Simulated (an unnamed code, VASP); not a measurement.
This is a calculation of WC for the unnamed code.

File input.yaml:

```yaml
crystal:
  lattice:
    - [1.64034611, -2.1180379, 0.0]
    - [1.64034611, 2.1180379, 0.0]
    - [0.0, 0.0, 4.3094211]
  atoms:
    - { symbol: W, position: [0.5, 0.5, 0.5] }
    - { symbol: C, position: [0.0, 0.0, 0.0] }
hamiltonian:
  xc: blyp
  pseudopotentials: { kind: paw }
  dispersion: d3bj
kpoints:
  mp_grid: { grid: [10, 10, 6] }
scf:
  occupations: { method: fermi_dirac, width: 0.05 }
output:
  forces: true
  stress: true
  eigenvalues: true
relax:
  f_tol: 0.01
  max_steps: 40
  cell: { stress_tol: 0.05 }
```

Potentials or basis: unnamed-code PAW.

Launch:

```bash
$ dft run input.yaml --threads 2 --pin off --max-ram 5632MiB --backend cpu --events-out ev --progress --plain --runs-dir out
```

Problem. Set up the same calculation for VASP 6.6.1. Potentials there: VASP PAW PBE potentials, release 64 (W_sv, C).

Solution. As run (the cutoff follows the program's own potentials):

File INCAR:

```
SYSTEM = WC
PREC = Accurate ; ENCUT = 600
EDIFF = 1E-6 ; ISMEAR = -1
SIGMA = 0.05 ; LREAL = .FALSE.
LASPH = .TRUE. ; NELM = 100
ALGO = Normal ; ISIF = 3
LWAVE = .FALSE. ; LCHARG = .FALSE.
GGA = B5 ; ALDAX = 1.0
AGGAX = 1.0 ; AGGAC = 1.0
ALDAC = 0.0 ; IVDW = 12
VDW_S6 = 1.0 ; VDW_S8 = 2.6996
VDW_A1 = 0.4298 ; VDW_A2 = 4.2359
IBRION = 2 ; NSW = 60
EDIFFG = -0.01
```

File KPOINTS:

```
Automatic mesh
0
G
  10 10 6
  0 0 0
```

POSCAR

```
WC
1.0
    1.6403461100     -2.1180379000      0.0000000000
    1.6403461100      2.1180379000      0.0000000000
    0.0000000000      0.0000000000      4.3094211000
W C
1 1
Direct
    0.5000000000      0.5000000000      0.5000000000
    0.0000000000      0.0000000000      0.0000000000
```

Potentials or basis: VASP PAW PBE potentials, release 64 (W_sv, C).

The run is started by

```console
$ cat potpaw_PBE.64/W_sv/POTCAR potpaw_PBE.64/C/POTCAR > POTCAR
$ mpirun -np 1 vasp_std > vasp.out
```

Both were run:

|  | VASP | unnamed code | unnamed code less VASP |
| --- | --- | --- | --- |
| gap on the k mesh at the Fermi level, each at its own relaxed structure (eV) | none | none | - |
| relaxed volume (Å³/atom) | 11.69 | 11.66 | -0.036 |
| relaxed length of the cell vector where the two differ most in proportion (Å) | 3.022 | 3.015 | -0.0075 |

VASP's potentials were made for PBE, not for BLYP. A gap of «none» marks a metal or a gap that the smearing closes.

Neither program's run includes spin-orbit coupling. Noted on VASP's run: the volume moved by over 15 %. Noted on the unnamed code's run: the volume moved by over 15 %; the plane-wave basis is chosen anew once the cell has moved, so the energies of steps on either side of that aren't comparable.

Cost of the runs:

- unnamed code: 14 s of wall time on 2 threads of an Intel Xeon 6975P-C (Granite Rapids), started by `dft run input.yaml --threads 2 --pin off --max-ram 5632MiB --backend cpu --events-out ev --progress --plain --runs-dir out`.

Each time is that of a single run on a host shared with other jobs, which can slow it. The unnamed code's time covers its whole relaxation, of 20 steps. The unnamed code was a development build. These times show the scale of the cost.
